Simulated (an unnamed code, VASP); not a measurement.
Si: VASP beside the unnamed code

Contents of INCAR:

```
PREC = Accurate ; ENCUT = 520
EDIFF = 1E-6 ; ISMEAR = -1
SIGMA = 0.1 ; LREAL = F
LASPH = T ; NELM = 60
ALGO = Normal ; ISIF = 2
LWAVE = F ; LCHARG = T
LELF = T ; LVHAR = T
NBANDS = 16
```

Contents of KPOINTS:

```
regular mesh
0
Gamma
  15 15 4
```

File POSCAR:

```
Si
1.0
    2.6101044197      0.0000000000      0.0000000000
   -1.3050522098      2.2604167340      0.0000000000
    0.0000000000      0.0000000000      8.6601347039
Si
4
Direct
    0.0000000000      0.0000000000      1.0000000000
    1.0000000000      0.0000000000      0.5000000000
    0.3333333333      0.6666666667      0.2500000000
    0.6666666667      0.3333333333      0.7500000000
```

Input for the unnamed code:

```yaml
crystal:
  lattice:
    - [2.6101044197, 0.0, 0.0]
    - [-1.3050522098, 2.260416734, 0.0]
    - [0.0, 0.0, 8.6601347039]
  atoms:
    - { symbol: Si, position: [0.0, 0.0, 1.0] }
    - { symbol: Si, position: [1.0, 0.0, 0.5] }
    - { symbol: Si, position: [0.3333333333, 0.6666666667, 0.25] }
    - { symbol: Si, position: [0.6666666667, 0.3333333333, 0.75] }
hamiltonian:
  xc: lda
  pseudopotentials:
    kind: paw
    paw:
      Si: "pseudopotentials/Si.paw"
basis:
  ecutwfc: 420
  fft_grid_basis: typed
kpoints:
  mp_grid: { grid: [15, 15, 4], shift: [0, 0, 0] }
magnetization:
  spin_polarized: false
scf:
  occupations: { method: fermi_dirac, width: 0.1 }
  lower_state_search: "off"
output:
  stress: true
  write_density: true
  write_potential: true
  elf: true
  volumetric_format: npy
```

Alike in both runs: task single point; functional LDA; k mesh 15 × 15 × 4; occupations fermi-dirac, width 0.1 eV; no spin polarisation.

```csv
,VASP,unnamed code
version,VASP 6.6.1,unnamed code
potentials or method,"VASP PAW LDA potentials, release 64 (Si), cutoff 520 eV","plane waves (420 eV) with PAW, scalar-relativistic"
valence electrons in the cell,16,16
```

```tsv
	VASP	unnamed code	unnamed code less VASP
pressure (GPa)	9.1	9.0	-0.10
traceless stress, the component that is largest in VASP (GPa)	2.11	2.10	-0.012
```

LDA's correlation is that of Perdew and Zunger in VASP and of Perdew and Wang (1992) in the unnamed code.

Cost of the runs:

|  | VASP | unnamed code |
| --- | --- | --- |
| wall time | not given | 2.5 s |
| run on | 1 core | 2 threads |
| processor | Intel Xeon Platinum 8559C (Emerald Rapids) | Arm Neoverse V1 |
| launch command | `mpirun -np 1 vasp_std > vasp.out` | not recorded |

Each run was timed once on a shared host, so it is rough. A time includes anything else that the run computed. The unnamed code was a development build. These times show the scale of the cost.
